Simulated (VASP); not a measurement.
Write the native input for VASP 6.6.1 that does the following.

| Quantity | Value |
| --- | --- |
| Task | single point |
| Functional | PBE |
| Potentials or basis | VASP PAW PBE potentials, release 64 (Sc_sv, In_d, Se) |
| Cutoff | 500 eV |
| k mesh | 4 × 4 × 3 |
| Occupations | gaussian, width 0.2 eV |
| Spin | no spin polarisation |
| Dipole correction | no |
| Further INCAR settings | ALGO = Normal; EDIFF = 1e-06; NBANDS = 32 |

The structure of ScIn2Se2 lies in POSCAR:

```
ScIn2Se2
1.0
    3.6337214952      0.1018227007     -0.0583020768
    0.1025521944      6.2931792538      0.0694836841
   -1.8990529264     -2.1157320860      5.9317780939
Sc In Se
1 2 2
Direct
    0.0000000000      0.0000000000      0.0000000000
    0.3997390852      0.3224865334      0.7354233905
    0.6002609148      0.6775134666      0.2645766095
    0.6506391064      0.2197079454      0.2986191915
    0.3493608936      0.7802920546      0.7013808085
```

The cell was generated, and may not be a known phase.

One way to write it, as run:

INCAR

```
SYSTEM = ScIn2Se2
PREC     = Accurate       ! precision mode
ENCUT    = 500            ! plane-wave cutoff, eV
EDIFF    = 1E-6           ! SCF threshold, eV
ISMEAR   = 0              ! smearing method
SIGMA    = 0.2            ! smearing width, eV
LREAL    = .FALSE.        ! projectors in reciprocal space
LASPH    = .TRUE.         ! aspherical terms in the spheres
NELM     = 120            ! most SCF steps
ALGO     = Normal         ! electronic algorithm
ISIF     = 2              ! what is computed and relaxed
LWAVE    = .FALSE.        ! write WAVECAR
LCHARG   = .FALSE.        ! write CHGCAR
GGA      = PE             ! functional
NBANDS   = 32             ! bands
GGA_COMPAT= .FALSE.
```

KPOINTS

```
regular mesh
0
G
  4 4 3
  0 0 0
```

Potentials or basis: VASP PAW PBE potentials, release 64 (Sc_sv, In_d, Se).

Run with:

```console
$ cat potpaw_PBE.64/Sc_sv/POTCAR potpaw_PBE.64/In_d/POTCAR potpaw_PBE.64/Se/POTCAR > POTCAR
$ mpirun -np 1 vasp_std > vasp.out
```

It gave:

```json
{
  "Pressure": "0.4 GPa",
  "Largest force": "0.047 eV/Å",
  "Band gap on the k mesh": "zero (an odd number of electrons rules out a gap without spin polarisation)"
}
```

Caveat: the k points lie up to 0.46 Å⁻¹ apart, too coarse for converged energies and pressures of a metal; spin-orbit coupling is left out, which moves the levels of the heavy elements.

Run time: 4 min on 1 thread of Intel(R) Xeon(R) Processor (Emerald Rapids) (shared host), peak memory 0.31 GiB.
